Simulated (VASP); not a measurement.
# Si63GeC63 (a cell with a defect) in VASP: single point with PBE

Aim: the single point of Si63GeC63 (a cell with a defect) with PBE.

Program: VASP 6.6.1. These are calculated values, not measurements. Logs are shortened: lines on timing, memory, paths and dates and some standing lists are left out, and cuts for length are marked.

### 1 The cell of the first run

The cell holds a defect, 127 atoms: a = 12.388 Å, b = 12.388 Å, c = 12.388 Å, α = 60.00°, β = 60.00°, γ = 60.00°.

### 2 Single point, PBE

The input, INCAR:

```
PREC = Accurate
ENCUT = 520
EDIFF = 1E-6
ISMEAR = -1
SIGMA = 0.01
LREAL = Auto
LASPH = T
NELM = 120
ALGO = Normal
ISIF = 2
LWAVE = F
LCHARG = T
GGA = PE
LELF = T
LVHAR = T
NELECT = 516.0
NBANDS = 328
GGA_COMPAT = F
```

The input, KPOINTS:

```
Automatic mesh
0
Gamma
  1 1 1
  0.25 0.25 0.25
```

The input, POSCAR:

```
Si63GeC63
1.0
    0.0000000000      8.7594100000      8.7594100000
    8.7594100000      0.0000000000      8.7594100000
    8.7594100000      8.7594100000      0.0000000000
Si C Ge
63 63 1
Direct
    0.1870636993      0.1875948276      0.1876848712
    0.1865308153      0.1866393679      0.4367451098
    0.1863989162      0.1862291366      0.6886447752
    0.1864319461      0.1869135176      0.9400779795
    0.1865439220      0.4366792717      0.1867259652
    0.1829200496      0.4313695386      0.4314332537
[... 119 lines left out ...]
    0.7506036047      0.7497472963      0.7498296171
    0.4360773199      0.4379907254      0.4380427570
```

Potentials or basis: VASP PAW PBE potentials, release 64 (Si, C, Ge_d).

Command:

```console
$ cat potpaw_PBE.64/Si/POTCAR potpaw_PBE.64/C/POTCAR potpaw_PBE.64/Ge_d/POTCAR > POTCAR
$ mpirun -np 1 vasp_std > vasp.out
```

OUTCAR:

```text
PREC = Accurate
   ENCUT = 520
   EDIFF = 1E-6
   ISMEAR = -1
   LREAL = Auto
   LASPH = T
   NELM = 120
   ISIF = 2
   GGA = PE
   NELECT = 516.0

 ion  position               nearest neighbor table
   1  0.187  0.188  0.188-  69 1.89  81 1.90  84 1.90  85 1.90   4 3.08  13 3.08   2 3.08   5 3.08
                             8 3.08  14 3.08  49 3.10  48 3.10  52 3.10  17 3.10  28 3.10  20 3.10
   2  0.187  0.187  0.437-  70 1.89  85 1.89  82 1.89  86 1.93   6 2.98  14 3.06   1 3.08  49 3.08
                            53 3.09   5 3.10  15 3.10  29 3.10  50 3.10  17 3.10  18 3.11   3 3.12
   3  0.186  0.186  0.689-  83 1.88  71 1.89  86 1.90  87 1.90  15 3.08  16 3.08  50 3.09  51 3.09
                            54 3.09  30 3.10   6 3.12   7 3.12   2 3.12   4 3.12  18 3.12  19 3.12
   4  0.186  0.187  0.940-  68 1.89  84 1.89  80 1.89  87 1.93   7 2.98  13 3.06   1 3.08  48 3.08
                            55 3.09   8 3.10  20 3.10  51 3.10  16 3.10  31 3.11  19 3.12   3 3.12
   5  0.187  0.437  0.187-  73 1.89  85 1.89  88 1.89  89 1.93   6 2.98   8 3.06   1 3.08  52 3.08
                            53 3.09   2 3.10  12 3.10  56 3.10  23 3.10  17 3.10  21 3.11   9 3.12
   6  0.183  0.431  0.431-  89 1.85  86 1.85  74 1.85   5 2.98   2 2.98  53 2.98  18 3.11  21 3.11
                             3 3.12   9 3.12  57 3.12  54 3.12
   7  0.183  0.432  0.703-  87 1.85  90 1.86  75 1.86   8 2.98   4 2.98  55 2.99  22 3.11  11 3.11
                            19 3.12   3 3.12  58 3.12  54 3.12
   8  0.187  0.437  0.940-  84 1.89  72 1.89  88 1.89  90 1.92   7 2.98   5 3.06   1 3.08  52 3.08
                            55 3.09   4 3.10  12 3.10  23 3.10  59 3.10  20 3.10  22 3.11  11 3.12
   9  0.186  0.689  0.186-  91 1.88  77 1.89  89 1.90  92 1.90  12 3.08  16 3.08  60 3.09  56 3.09
                            57 3.09  27 3.10   6 3.12  10 3.12   5 3.12  13 3.12  21 3.12  24 3.12
  10  0.183  0.703  0.432-  92 1.85  93 1.86  78 1.86  13 2.99  14 2.99  61 2.99  25 3.11  11 3.11
                            24 3.11   9 3.12  58 3.12  57 3.12
  11  0.187  0.689  0.689-  79 1.89  94 1.89  93 1.90  90 1.90  12 3.08  15 3.08  62 3.09  59 3.09
                            58 3.09  26 3.10  10 3.11   7 3.11  14 3.12   8 3.12  25 3.12  22 3.12
  12  0.187  0.688  0.937-  76 1.89  94 1.90  91 1.90  88 1.90   9 3.08  11 3.08  16 3.09  15 3.09
                            63 3.09  56 3.10  59 3.10   8 3.10   5 3.10  26 3.10  27 3.10  23 3.11
  13  0.186  0.940  0.187-  65 1.89  81 1.89  80 1.90  92 1.93  10 2.99   4 3.06   1 3.08  48 3.08
                            61 3.09  14 3.10  28 3.10  60 3.10  16 3.10  31 3.11  24 3.11   9 3.12
  14  0.187  0.940  0.437-  81 1.89  66 1.89  82 1.89  93 1.92  10 2.99   2 3.06   1 3.08  49 3.08
                            61 3.09  13 3.10  15 3.10  29 3.10  62 3.10  28 3.10  25 3.11  11 3.12
  15  0.187  0.937  0.688-  67 1.89  94 1.90  83 1.90  82 1.90   3 3.08  11 3.08  16 3.09  12 3.09
                            63 3.09  50 3.10  62 3.10  14 3.10   2 3.10  26 3.10  30 3.10  29 3.11
  16  0.187  0.937  0.937-  64 1.89  83 1.90  91 1.90  80 1.90   9 3.08   3 3.08  15 3.09  12 3.09
                            63 3.09  60 3.10  51 3.10  27 3.10  30 3.10   4 3.10  13 3.10  31 3.11
  17  0.438  0.187  0.187-  96 1.89  99 1.89  85 1.90 100 1.90  21 3.08  18 3.08  20 3.09  28 3.09
                            35 3.09  44 3.09  29 3.09  23 3.10  32 3.10   1 3.10   5 3.10   2 3.10
  18  0.439  0.185  0.437-  97 1.88 101 1.89 100 1.89  86 1.90  29 3.07  45 3.08  17 3.08  32 3.09
                            30 3.09  33 3.11   2 3.11   6 3.11  21 3.12   3 3.12  19 3.13
  19  0.439  0.185  0.690-  98 1.88 101 1.89 102 1.89  87 1.90  31 3.07  46 3.08  20 3.08  34 3.09
                            30 3.09  33 3.11   4 3.12   7 3.12  22 3.12   3 3.12  18 3.13
  20  0.438  0.187  0.938-  95 1.89  99 1.89 102 1.90  84 1.90  19 3.08  22 3.09  17 3.09  28 3.09
                            35 3.09  47 3.09  34 3.09  23 3.10  31 3.10   1 3.10   4 3.10   8 3.10
  21  0.439  0.437  0.185- 103 1.88 104 1.89 100 1.89  89 1.90  23 3.07  39 3.08  17 3.08  32 3.09
                            27 3.09  36 3.11   5 3.11   6 3.11  18 3.12   9 3.12  24 3.13
[... 145 lines left out ...]
 125  0.751  0.750  0.500-  57 1.89  42 1.90  45 1.90  41 1.90
 126  0.751  0.750  0.750-  58 1.88  43 1.90  46 1.90  42 1.90
 127  0.436  0.438  0.438- 104 1.96 101 1.96 105 1.96

  LATTYP: Found a face centered cubic cell.
 ALAT       =    17.5188200000

  Lattice vectors:

 A1 = (   0.0000000000,   8.7594100000,   8.7594100000)
 A2 = (   8.7594100000,   0.0000000000,   8.7594100000)
 A3 = (   8.7594100000,   8.7594100000,   0.0000000000)

Analysis of symmetry for initial positions (statically):
=====================================================================
 Subroutine PRICEL returns:
 Original cell was already a primitive cell.

 Routine SETGRP: Setting up the symmetry group for a
 face centered cubic supercell.

 Subroutine GETGRP returns: Found  1 space group operations
 (whereof  1 operations were pure point group operations)
 out of a pool of 48 trial point group operations.

The static configuration has the point symmetry C_1 .

Analysis of symmetry for dynamics (positions and initial velocities):
=====================================================================
 Subroutine PRICEL returns:
 Original cell was already a primitive cell.

 Routine SETGRP: Setting up the symmetry group for a
 face centered cubic supercell.

 Subroutine GETGRP returns: Found  1 space group operations
 (whereof  1 operations were pure point group operations)
 out of a pool of 48 trial point group operations.

The dynamic configuration has the point symmetry C_1 .

 Subroutine INISYM returns: Found  1 space group operations
 (whereof  1 operations are pure point group operations),
 and found     1 'primitive' translations

----------------------------------------------------------------------------------------

                                     Primitive cell

  volume of cell :    1344.1711

  direct lattice vectors                    reciprocal lattice vectors
     0.000000000  8.759410000  8.759410000    -0.057081470  0.057081470  0.057081470
     8.759410000  0.000000000  8.759410000     0.057081470 -0.057081470  0.057081470
     8.759410000  8.759410000  0.000000000     0.057081470  0.057081470 -0.057081470

  length of vectors
    12.387676420 12.387676420 12.387676420     0.098868006  0.098868006  0.098868006

  position of ions in fractional coordinates (direct lattice)
     0.187063699  0.187594828  0.187684871
     0.186530815  0.186639368  0.436745110
     0.186398916  0.186229137  0.688644775
     0.186431946  0.186913518  0.940077980
     0.186543922  0.436679272  0.186725965
     0.182920050  0.431369539  0.431433254
[... 119 lines left out ...]
     0.750603605  0.749747296  0.749829617
     0.436077320  0.437990725  0.438042757

  ion indices of the primitive-cell ions
   primitive index   ion index
                 1           1
                 2           2
                 3           3
                 4           4
                 5           5
                 6           6
[... 24 lines left out ...]
                31          31
                32          32
   k-points           NKPTS =      4   k-points in BZ     NKDIM =      4   number of bands    NBANDS=    328
   number of dos      NEDOS =    301   number of ions     NIONS =    127
   total plane-waves  NPLWV = 884736
   dimension x,y,z NGX =    96 NGY =   96 NGZ =   96
   dimension x,y,z NGXF=   192 NGYF=  192 NGZF=  192
   ions per type =              63  63   1
   NGX,Y,Z   is equivalent  to a cutoff of  12.88, 12.88, 12.88 a.u.
   NGXF,Y,Z  is equivalent  to a cutoff of  25.77, 25.77, 25.77 a.u.
 SYSTEM =  unknown system
   PREC   = accura    normal or accurate (medium, high low for compatibility)
   ISTART =      0    job   : 0-new  1-cont  2-samecut
   ICHARG =      2    charge: 1-file 2-atom 10-const
   ISPIN  =      1    spin polarized calculation?
   LNONCOLLINEAR =      F non collinear calculations
   LSORBIT =      F    spin-orbit coupling
   LASPH  =      T    aspherical Exc in radial PAW
   ENCUT  =  520.0 eV  38.22 Ry    6.18 a.u.  23.03 23.03 23.03*2*pi/ulx,y,z
   NELM   =    120;   NELMIN=  2; NELMDL= -5     # of ELM steps
   EDIFF  = 0.1E-05   stopping-criterion for ELM
   LREAL  =      T    real-space projection
   EDIFFG = 0.1E-04   stopping-criterion for IOM
   NSW    =      0    number of steps for IOM
   IBRION =     -1    ionic relax: 0-MD 1-quasi-New 2-CG
   NFREE  =      0    steps in history (QN), initial steepest desc. (CG)
   ISIF   =      2    stress and relaxation
   ISYM   =      2    0-nonsym 1-usesym 2-fastsym
   POTIM  = 0.5000    time-step for ionic-motion
   TEBEG  =    0.0;   TEEND  =   0.0 temperature during run
   PSTRESS=    0.0 pullay stress
   NELECT =     516.0000    total number of electrons
   NUPDOWN=      -1.0000    fix difference up-down
   EMIN   =  10.00;   EMAX   =-10.00  energy-range for DOS
   EFERMI =   0.00;   METHOD = LEGACY
   ISMEAR =    -1;   SIGMA  =   0.01  broadening in eV -4-tet -1-fermi 0-gaus
   EFERMI_NEDOS =   21; number of points for ismear=-14 and -15
   IALGO  =     38    algorithm
   IMIX   =      4    mixing-type and parameters
     AMIX     =   0.40;   BMIX     =  1.00
     AMIX_MAG =   1.60;   BMIX_MAG =  1.00
  volume/ion in A,a.u.               =      10.58        71.42
  Fermi-wavevector in a.u.,A,eV,Ry     =   1.189798  2.248392 19.260668  1.415619
  Thomas-Fermi vector in A             =   2.325897
   LORBIT       =      0    0 simple, 1 ext, 2 COOP (PROOUT), +10 PAW based schemes
   GGA     = PE    functional components
   LHFCALC =     F    Hartree Fock is set to
   AEXX    =    0.0000 exact exchange contribution
   IVDW    =     0    specifies the selected vdW correction
   LEPSILON=     F    determine dielectric tensor
   LRPA    =     F    only Hartree local field effects (RPA)
 non-spin polarized calculation
  energy-cutoff  :      520.00
  volume of cell :     1344.17
 maximum number of plane-waves:     36152
 NGX is ok and might be reduce to    96
   NGX = 47   NGY = 47   NGZ = 47

 number of electron     516.0000055 magnetization

 Free energy of the ion-electron system (eV)
  ---------------------------------------------------
  ext. energy  EPLUGINS =         0.00000000
  ---------------------------------------------------
  free energy    TOTEN  =      -963.98399261 eV

  energy without entropy =     -963.98399261  energy(sigma->0) =     -963.98399261

 E-fermi :   8.0855     XC(G=0): -11.2565

 val. band max:        7.8368557268   @ k =   0.2500   0.0000   0.0000
 cond. band min:       9.5079785532   @ k =   0.2500   0.0000   0.0000
 fundamental gap:      1.6711228264
 Fermi energy:         8.0855423663

 k-point     1 :       0.2500    0.2500    0.2500
  band No.  band energies     occupation
      1     -16.2801      2.00000
      2     -16.2635      2.00000
      3     -16.2631      2.00000
      4     -16.1664      2.00000
      5     -16.1662      2.00000
      6      -7.2926      2.00000
[... 262 lines left out ...]
    269      11.5157      0.00000
    270      11.5404      0.00000

 k-point     2 :       0.2500    0.0000    0.0000
  band No.  band energies     occupation
      1     -16.2801      2.00000
      2     -16.2635      2.00000
      3     -16.2631      2.00000
      4     -16.1664      2.00000
      5     -16.1662      2.00000
      6      -7.2929      2.00000
[... 262 lines left out ...]
    269      11.5006      0.00000
    270      11.5541      0.00000

 k-point     3 :       0.0000    0.0000   -0.2500
  band No.  band energies     occupation
      1     -16.2801      2.00000
      2     -16.2635      2.00000
      3     -16.2631      2.00000
      4     -16.1664      2.00000
      5     -16.1662      2.00000
      6      -7.2926      2.00000
[... 262 lines left out ...]
    269      11.5175      0.00000
    270      11.5424      0.00000

 k-point     4 :       0.0000    0.2500    0.0000
  band No.  band energies     occupation
      1     -16.2801      2.00000
      2     -16.2635      2.00000
      3     -16.2631      2.00000
      4     -16.1664      2.00000
      5     -16.1662      2.00000
      6      -7.2926      2.00000
[... 262 lines left out ...]
    269      11.5178      0.00000
    270      11.5424      0.00000
 [bands above 270 left out]

------------------------ aborting loop because EDIFF is reached ----------------------------------------

  FORCE on cell =-STRESS in cart. coord.  units (eV):
  Direction    XX          YY          ZZ          XY          YZ          ZX
  --------------------------------------------------------------------------------------
  -------------------------------------------------------------------------------------
  Total      -18.5258303    -18.5158667    -18.5076179      1.5292379     -2.1132990      1.5030555
  in kB      -22.0817609    -22.0698848    -22.0600528      1.8227667     -2.5189350      1.7915587
  external PRESSURE =     -22.0705662 kB  Pullay stress =       0.0000000 kB

 VOLUME and BASIS-vectors are now :
 -----------------------------------------------------------------------------
  energy-cutoff  :      520.00
  volume of cell :     1344.17
      direct lattice vectors                 reciprocal lattice vectors
     0.000000000  8.759410000  8.759410000    -0.057081470  0.057081470  0.057081470
     8.759410000  0.000000000  8.759410000     0.057081470 -0.057081470  0.057081470
     8.759410000  8.759410000  0.000000000     0.057081470  0.057081470 -0.057081470

 POSITION                                       TOTAL-FORCE (eV/Angst)
 -----------------------------------------------------------------------------------
      3.28723      3.28258      3.28179         0.022911      0.019313      0.020444
      5.46048      5.45953      3.26875         0.041063     -0.017593      0.040256
      7.66338      7.66487      3.26400         0.023131      0.020437      0.011980
      9.87178      9.86756      3.27029        -0.030583      0.018130      0.003870
      5.46066      3.26962      5.45907         0.036234      0.035222     -0.023085
      7.55764      5.38137      5.38081         0.024357      0.022279      0.022093
[... 119 lines left out ...]
     13.13541     13.14291     13.14219        -0.022011     -0.011551     -0.009540
      7.67354      7.65678      7.65632        -0.005804      0.003695      0.004348
 -----------------------------------------------------------------------------------
    total drift:                                0.045003      0.111295      0.063485

  FREE ENERGIE OF THE ION-ELECTRON SYSTEM (eV)
  ---------------------------------------------------
  free  energy   TOTEN  =      -963.9839926135 eV

  energy  without entropy=     -963.9839926135  energy(sigma->0) =     -963.98399261
```

It took 2.7 h on 1 thread of Intel Xeon 8259CL, shared host; peak memory 2.3 GiB.

What came out:

```yaml
Free_energy: -963.9840 eV
Largest_force: 0.076 eV/Å
```

Forces on the atoms (eV/Å):
```
Si   0.023  0.019  0.020
Si   0.041 -0.018  0.040
Si   0.023  0.020  0.012
Si  -0.031  0.018  0.004
Si   0.036  0.035 -0.023
Si   0.024  0.022  0.022
Si   0.011  0.019 -0.022
Si   0.021  0.018 -0.047
Si   0.020  0.012  0.015
Si   0.021 -0.029  0.017
Si   0.048  0.016  0.012
Si   0.031  0.010  0.029
Si  -0.028 -0.003  0.024
Si   0.025 -0.050  0.019
Si   0.027  0.025  0.009
Si   0.024  0.028  0.029
Si   0.026  0.018  0.019
Si   0.009  0.030  0.015
Si   0.001 -0.012  0.024
Si   0.015  0.017  0.016
Si   0.016  0.017  0.029
Si   0.017  0.055  0.025
Si   0.004  0.029  0.031
Si  -0.003  0.023 -0.011
Si   0.017  0.023  0.049
Si   0.016  0.023  0.023
Si   0.013  0.018  0.019
Si   0.019  0.017  0.021
Si   0.007  0.031  0.030
Si   0.016  0.018  0.018
Si   0.025  0.002  0.007
Si   0.017  0.018  0.021
Si   0.006  0.021 -0.041
Si   0.015  0.020  0.020
Si   0.020  0.015  0.023
Si   0.002 -0.042  0.019
Si  -0.045  0.011  0.011
Si   0.034  0.031  0.006
Si   0.029  0.023  0.038
Si   0.010  0.021  0.017
Si   0.031  0.011  0.033
Si   0.017  0.020  0.015
Si  -0.009  0.033 -0.001
Si   0.018  0.020  0.022
Si   0.030  0.041  0.024
Si  -0.007 -0.002  0.029
Si   0.013  0.012  0.018
Si   0.016  0.012  0.017
Si   0.022  0.018  0.019
Si   0.017  0.012  0.021
Si   0.015  0.008  0.019
Si   0.019  0.024  0.018
Si  -0.025  0.026  0.032
Si   0.029  0.019  0.018
Si   0.022 -0.038 -0.001
Si   0.021  0.026  0.013
Si   0.025  0.017  0.016
Si   0.003  0.004  0.004
Si   0.022  0.016  0.016
Si   0.017  0.014  0.009
Si   0.032  0.000 -0.040
Si   0.021  0.014  0.016
Si   0.021  0.021  0.022
C   -0.021 -0.016 -0.019
C   -0.016 -0.010 -0.014
C   -0.017 -0.014 -0.018
C   -0.024 -0.013 -0.014
C   -0.013 -0.012 -0.012
C   -0.013 -0.017 -0.017
C   -0.017 -0.016 -0.032
C   -0.019 -0.010 -0.019
C   -0.013 -0.019 -0.015
C   -0.016 -0.031 -0.017
C    0.031 -0.039 -0.036
C   -0.023  0.000  0.014
C   -0.023 -0.016 -0.014
C   -0.021 -0.019 -0.011
C   -0.029  0.017  0.007
C   -0.020 -0.011 -0.011
C    0.011 -0.009 -0.015
C   -0.018 -0.015 -0.020
C   -0.027  0.034 -0.028
C   -0.022 -0.013 -0.015
C   -0.017 -0.016 -0.016
C   -0.027 -0.020 -0.018
C   -0.053  0.021 -0.050
C    0.001 -0.012  0.001
C   -0.026 -0.024  0.033
C   -0.050 -0.048  0.030
C   -0.030 -0.036  0.022
C   -0.020 -0.014 -0.015
C    0.001  0.007 -0.013
C   -0.038  0.023 -0.034
C   -0.031 -0.020 -0.017
C   -0.016 -0.016 -0.018
C   -0.017 -0.019 -0.023
C   -0.022 -0.021 -0.022
C   -0.021 -0.001 -0.031
C   -0.016 -0.019 -0.019
C   -0.018 -0.023 -0.026
C    0.026 -0.001  0.010
C   -0.008 -0.021 -0.018
C   -0.022 -0.025 -0.020
C    0.025  0.008 -0.004
C   -0.011 -0.042 -0.039
C   -0.016 -0.023 -0.025
C   -0.018 -0.032 -0.005
C   -0.009 -0.017 -0.023
C   -0.015 -0.025 -0.024
C   -0.021 -0.018 -0.020
C   -0.015 -0.015 -0.021
C   -0.020 -0.021 -0.016
C   -0.016 -0.008  0.012
C   -0.009 -0.011 -0.018
C   -0.019 -0.013 -0.022
C   -0.006 -0.022 -0.022
C   -0.008 -0.024 -0.025
C   -0.017 -0.018 -0.018
C   -0.012  0.013 -0.008
C   -0.004 -0.026 -0.022
C    0.033 -0.022 -0.021
C   -0.024 -0.014 -0.009
C   -0.011 -0.017 -0.014
C   -0.016 -0.018 -0.020
C   -0.023 -0.012 -0.012
C   -0.022 -0.012 -0.010
Ge  -0.006  0.004  0.004
```

Caveat: the cell carries a net charge on a neutralising background, which shifts energy and pressure; the cell is charged against a uniform background, so pressure and absolute levels hang on convention.
